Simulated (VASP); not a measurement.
# BaZrO3 (Pm-3m) in VASP: single point with PBE

Aim: the single point of BaZrO3 with PBE.

Everything below comes from runs of VASP 6.6.1. Logs are shortened: lines on timing, memory, paths and dates and some standing lists are left out, and cuts for length are marked.

**1. The cell of the first run**

Symmetry: Pm-3m, No. 221, cubic system. Conventional cell: a = 4.227 Å, b = 4.227 Å, c = 4.227 Å, α = 90.00°, β = 90.00°, γ = 90.00°. Within 3.9 Å of Ba (site symmetry m-3m) lie 12 O at 2.99 Å and 8 Zr at 3.66 Å. Zr (site symmetry m-3m) has 6 O at 2.11 Å within 2.8 Å. Within 2.8 Å of O (site symmetry 4/mmm) lie 2 Zr at 2.11 Å.

**2. Single point, PBE**

File INCAR:

```
SYSTEM = BaZrO3
ALGO = Normal
EDIFF = 1E-6
ENCUT = 600
GGA = PE
GGA_COMPAT = .False.
ISIF = 2
ISMEAR = 0
LASPH = .True.
LCHARG = .False.
LREAL = .False.
LWAVE = .False.
NBANDS = 28
NELM = 120
PREC = Accurate
SIGMA = 0.02
```

File KPOINTS:

```
k-points
0
Gamma
  6 6 6
  0 0 0
```

File POSCAR:

```
BaZrO3
1.0
    4.2266947412      0.0000000000      0.0000000000
    0.0000000000      4.2266947412      0.0000000000
    0.0000000000      0.0000000000      4.2266947412
Ba Zr O
1 1 3
Direct
    0.0000000000      0.0000000000      0.0000000000
    0.5000000000      0.5000000000      0.5000000000
    0.0000000000      0.5000000000      0.5000000000
    0.5000000000      0.0000000000      0.5000000000
    0.5000000000      0.5000000000      0.0000000000
```

Potentials or basis: VASP PAW PBE potentials, release 64 (Ba_sv, Zr_sv, O).

Started as:

```console
> cat potpaw_PBE.64/Ba_sv/POTCAR potpaw_PBE.64/Zr_sv/POTCAR potpaw_PBE.64/O/POTCAR > POTCAR
> mpirun -np 1 vasp_std > vasp.out
```

OUTCAR:

```text
SYSTEM = BaZrO3
   EDIFF = 1E-6
   ENCUT = 600
   GGA = PE
   ISIF = 2
   ISMEAR = 0
   LASPH = .True.
   LREAL = .False.
   NELM = 120
   PREC = Accurate

 ion  position               nearest neighbor table
   1  0.000  0.000  0.000-   3 2.99   4 2.99   5 2.99   3 2.99   4 2.99   3 2.99   5 2.99   3 2.99
                             4 2.99   5 2.99   4 2.99   5 2.99   2 3.66   2 3.66   2 3.66   2 3.66
   2  0.500  0.500  0.500-   3 2.11   4 2.11   5 2.11   5 2.11   4 2.11   3 2.11   1 3.66   1 3.66
                             1 3.66   1 3.66   1 3.66   1 3.66   1 3.66   1 3.66
   3  0.000  0.500  0.500-   2 2.11   2 2.11   1 2.99   1 2.99   1 2.99   1 2.99
   4  0.500  0.000  0.500-   2 2.11   2 2.11   1 2.99   1 2.99   1 2.99   1 2.99
   5  0.500  0.500  0.000-   2 2.11   2 2.11   1 2.99   1 2.99   1 2.99   1 2.99

  LATTYP: Found a simple cubic cell.
 ALAT       =     4.2266947412

  Lattice vectors:

 A1 = (   4.2266947412,   0.0000000000,   0.0000000000)
 A2 = (   0.0000000000,   4.2266947412,   0.0000000000)
 A3 = (   0.0000000000,   0.0000000000,   4.2266947412)

Analysis of symmetry for initial positions (statically):
=====================================================================
 Subroutine PRICEL returns:
 Original cell was already a primitive cell.

 Routine SETGRP: Setting up the symmetry group for a
 simple cubic supercell.

 Subroutine GETGRP returns: Found 48 space group operations
 (whereof 48 operations were pure point group operations)
 out of a pool of 48 trial point group operations.

The static configuration has the point symmetry O_h .

Analysis of symmetry for dynamics (positions and initial velocities):
=====================================================================
 Subroutine PRICEL returns:
 Original cell was already a primitive cell.

 Routine SETGRP: Setting up the symmetry group for a
 simple cubic supercell.

 Subroutine GETGRP returns: Found 48 space group operations
 (whereof 48 operations were pure point group operations)
 out of a pool of 48 trial point group operations.

The dynamic configuration has the point symmetry O_h .

 Subroutine INISYM returns: Found 48 space group operations
 (whereof 48 operations are pure point group operations),
 and found     1 'primitive' translations

----------------------------------------------------------------------------------------

                                     Primitive cell

  volume of cell :      75.5097

  direct lattice vectors                    reciprocal lattice vectors
     4.226694741  0.000000000  0.000000000     0.236591488  0.000000000  0.000000000
     0.000000000  4.226694741  0.000000000     0.000000000  0.236591488  0.000000000
     0.000000000  0.000000000  4.226694741     0.000000000  0.000000000  0.236591488

  length of vectors
     4.226694741  4.226694741  4.226694741     0.236591488  0.236591488  0.236591488

  position of ions in fractional coordinates (direct lattice)
     0.000000000  0.000000000  0.000000000
     0.500000000  0.500000000  0.500000000
     0.000000000  0.500000000  0.500000000
     0.500000000  0.000000000  0.500000000
     0.500000000  0.500000000  0.000000000

  ion indices of the primitive-cell ions
   primitive index   ion index
                 1           1
                 2           2
                 3           3
                 4           4
                 5           5

----------------------------------------------------------------------------------------

 KPOINTS: k-points

Automatic generation of k-mesh.
 Grid dimensions read from file:
 generate k-points for:    6    6    6

 Generating k-lattice:

  Cartesian coordinates                     Fractional coordinates (reciprocal lattice)
     0.039431915  0.000000000  0.000000000     0.166666667  0.000000000  0.000000000
     0.000000000  0.039431915  0.000000000     0.000000000  0.166666667  0.000000000
     0.000000000  0.000000000  0.039431915     0.000000000  0.000000000  0.166666667

  Length of vectors
     0.039431915  0.039431915  0.039431915

  Shift w.r.t. Gamma in fractional coordinates (k-lattice)
     0.000000000  0.000000000  0.000000000

 Subroutine IBZKPT returns following result:
 ===========================================

 Found     20 irreducible k-points:

 Following reciprocal coordinates:
            Coordinates               Weight
  0.000000  0.000000  0.000000      1.000000
  0.166667  0.000000  0.000000      6.000000
  0.333333  0.000000  0.000000      6.000000
  0.500000  0.000000  0.000000      3.000000
  0.166667  0.166667  0.000000     12.000000
  0.333333  0.166667  0.000000     24.000000
[... 12 lines left out ...]
  0.500000  0.500000  0.333333      6.000000
  0.500000  0.500000  0.500000      1.000000
   k-points           NKPTS =     20   k-points in BZ     NKDIM =     20   number of bands    NBANDS=     28
   number of dos      NEDOS =    301   number of ions     NIONS =      5
   total plane-waves  NPLWV =  46656
   dimension x,y,z NGX =    36 NGY =   36 NGZ =   36
   dimension x,y,z NGXF=    72 NGYF=   72 NGZF=   72
   ions per type =               1   1   3
   NGX,Y,Z   is equivalent  to a cutoff of  14.16, 14.16, 14.16 a.u.
   NGXF,Y,Z  is equivalent  to a cutoff of  28.32, 28.32, 28.32 a.u.
 SYSTEM =  BaZrO3
   PREC   = accura    normal or accurate (medium, high low for compatibility)
   ISTART =      0    job   : 0-new  1-cont  2-samecut
   ICHARG =      2    charge: 1-file 2-atom 10-const
   ISPIN  =      1    spin polarized calculation?
   LNONCOLLINEAR =      F non collinear calculations
   LSORBIT =      F    spin-orbit coupling
   LASPH  =      T    aspherical Exc in radial PAW
   ENCUT  =  600.0 eV  44.10 Ry    6.64 a.u.   8.44  8.44  8.44*2*pi/ulx,y,z
   NELM   =    120;   NELMIN=  2; NELMDL= -5     # of ELM steps
   EDIFF  = 0.1E-05   stopping-criterion for ELM
   LREAL  =      F    real-space projection
   EDIFFG = 0.1E-04   stopping-criterion for IOM
   NSW    =      0    number of steps for IOM
   IBRION =     -1    ionic relax: 0-MD 1-quasi-New 2-CG
   NFREE  =      0    steps in history (QN), initial steepest desc. (CG)
   ISIF   =      2    stress and relaxation
   ISYM   =      2    0-nonsym 1-usesym 2-fastsym
   POTIM  = 0.5000    time-step for ionic-motion
   TEBEG  =    0.0;   TEEND  =   0.0 temperature during run
   PSTRESS=    0.0 pullay stress
   NELECT =      40.0000    total number of electrons
   NUPDOWN=      -1.0000    fix difference up-down
   EMIN   =  10.00;   EMAX   =-10.00  energy-range for DOS
   EFERMI =   0.00;   METHOD = LEGACY
   ISMEAR =     0;   SIGMA  =   0.02  broadening in eV -4-tet -1-fermi 0-gaus
   EFERMI_NEDOS =   21; number of points for ismear=-14 and -15
   IALGO  =     38    algorithm
   IMIX   =      4    mixing-type and parameters
     AMIX     =   0.40;   BMIX     =  1.00
     AMIX_MAG =   1.60;   BMIX_MAG =  1.00
  volume/ion in A,a.u.               =      15.10       101.91
  Fermi-wavevector in a.u.,A,eV,Ry     =   1.324628  2.503184 23.873319  1.754639
  Thomas-Fermi vector in A             =   2.454149
   LORBIT       =      0    0 simple, 1 ext, 2 COOP (PROOUT), +10 PAW based schemes
   GGA     = PE    functional components
   LHFCALC =     F    Hartree Fock is set to
   AEXX    =    0.0000 exact exchange contribution
   IVDW    =     0    specifies the selected vdW correction
   LEPSILON=     F    determine dielectric tensor
   LRPA    =     F    only Hartree local field effects (RPA)
 non-spin polarized calculation
 Gauss-broadening in eV      SIGMA  =   0.02
  energy-cutoff  :      600.00
  volume of cell :       75.51
 maximum number of plane-waves:      2560
 NGX is ok and might be reduce to    36
   NGX = 17   NGY = 17   NGZ = 17

 number of electron      40.0000022 magnetization

 Free energy of the ion-electron system (eV)
  ---------------------------------------------------
  ext. energy  EPLUGINS =         0.00000000
  ---------------------------------------------------
  free energy    TOTEN  =       -41.73082212 eV

  energy without entropy =      -41.73082212  energy(sigma->0) =      -41.73082212

 E-fermi :   3.8064     XC(G=0): -10.6442

 val. band max:        3.6099079449   @ k =   0.5000   0.5000   0.5000
 cond. band min:       6.7439454095   @ k =   0.0000   0.0000   0.0000
 fundamental gap:      3.1340374645
 Fermi energy:         3.8063754475

 k-point     1 :       0.0000    0.0000    0.0000
  band No.  band energies     occupation
      1     -43.5668      2.00000
      2     -21.7832      2.00000
      3     -21.6947      2.00000
      4     -21.6947      2.00000
      5     -21.6947      2.00000
      6     -12.7173      2.00000
[... 20 lines left out ...]
     27      10.7933      0.00000
     28      10.7933      0.00000

 k-point     2 :       0.1667    0.0000    0.0000
  band No.  band energies     occupation
      1     -43.5661      2.00000
      2     -21.8665      2.00000
      3     -21.6932      2.00000
      4     -21.6932      2.00000
      5     -21.6543      2.00000
      6     -12.7171      2.00000
[... 20 lines left out ...]
     27      10.7938      0.00000
     28      11.6375      0.00000

 k-point     3 :       0.3333    0.0000    0.0000
  band No.  band energies     occupation
      1     -43.5647      2.00000
      2     -21.9899      2.00000
      3     -21.6902      2.00000
      4     -21.6902      2.00000
      5     -21.6128      2.00000
      6     -12.8062      2.00000
[... 20 lines left out ...]
     27      11.0980      0.00000
     28      11.1958      0.00000

 k-point     4 :       0.5000    0.0000    0.0000
  band No.  band energies     occupation
      1     -43.5640      2.00000
      2     -22.0453      2.00000
      3     -21.6887      2.00000
      4     -21.6887      2.00000
      5     -21.5965      2.00000
      6     -12.8590      2.00000
[... 454 lines left out ...]
     27      11.7193      0.00000
     28      12.3898      0.00000

 k-point    19 :       0.5000    0.5000    0.3333
  band No.  band energies     occupation
      1     -43.5590      2.00000
      2     -21.9030      2.00000
      3     -21.9030      2.00000
      4     -21.8485      2.00000
      5     -21.6771      2.00000
      6     -11.8343      2.00000
[... 20 lines left out ...]
     27      11.9739      0.00000
     28      12.7053      0.00000

 k-point    20 :       0.5000    0.5000    0.5000
  band No.  band energies     occupation
      1     -43.5583      2.00000
      2     -21.9010      2.00000
      3     -21.9010      2.00000
      4     -21.9010      2.00000
      5     -21.6690      2.00000
      6     -11.5755      2.00000
[... 20 lines left out ...]
     27      12.5893      0.00000
     28      12.5893      0.00000

------------------------ aborting loop because EDIFF is reached ----------------------------------------

  FORCE on cell =-STRESS in cart. coord.  units (eV):
  Direction    XX          YY          ZZ          XY          YZ          ZX
  --------------------------------------------------------------------------------------
  -------------------------------------------------------------------------------------
  Total        0.3977673      0.3977673      0.3977673     -0.0000000     -0.0000000      0.0000000
  in kB        8.4398939      8.4398939      8.4398939     -0.0000000     -0.0000000      0.0000000
  external PRESSURE =       8.4398939 kB  Pullay stress =       0.0000000 kB

 VOLUME and BASIS-vectors are now :
 -----------------------------------------------------------------------------
  energy-cutoff  :      600.00
  volume of cell :       75.51
      direct lattice vectors                 reciprocal lattice vectors
     4.226694741  0.000000000  0.000000000     0.236591488  0.000000000  0.000000000
     0.000000000  4.226694741  0.000000000     0.000000000  0.236591488  0.000000000
     0.000000000  0.000000000  4.226694741     0.000000000  0.000000000  0.236591488

 POSITION                                       TOTAL-FORCE (eV/Angst)
 -----------------------------------------------------------------------------------
      0.00000      0.00000      0.00000         0.000000      0.000000      0.000000
      2.11335      2.11335      2.11335         0.000000      0.000000      0.000000
      0.00000      2.11335      2.11335         0.000000      0.000000      0.000000
      2.11335      0.00000      2.11335         0.000000      0.000000      0.000000
      2.11335      2.11335      0.00000         0.000000      0.000000      0.000000
 -----------------------------------------------------------------------------------
    total drift:                                0.000000      0.000000      0.000000

  FREE ENERGIE OF THE ION-ELECTRON SYSTEM (eV)
  ---------------------------------------------------
  free  energy   TOTEN  =       -41.7308221238 eV

  energy  without entropy=      -41.7308221238  energy(sigma->0) =      -41.73082212
```

Wall time 55 s (1 thread of Intel Xeon 8481C, shared host); peak memory 0.23 GiB.

What came out:

- Free energy: -41.7308 eV
- Pressure: 0.8 GPa
- Band gap on the k mesh: 3.13 eV (least direct gap 3.38 eV)

Caveat: spin-orbit coupling is left out, which moves the levels of the heavy elements.
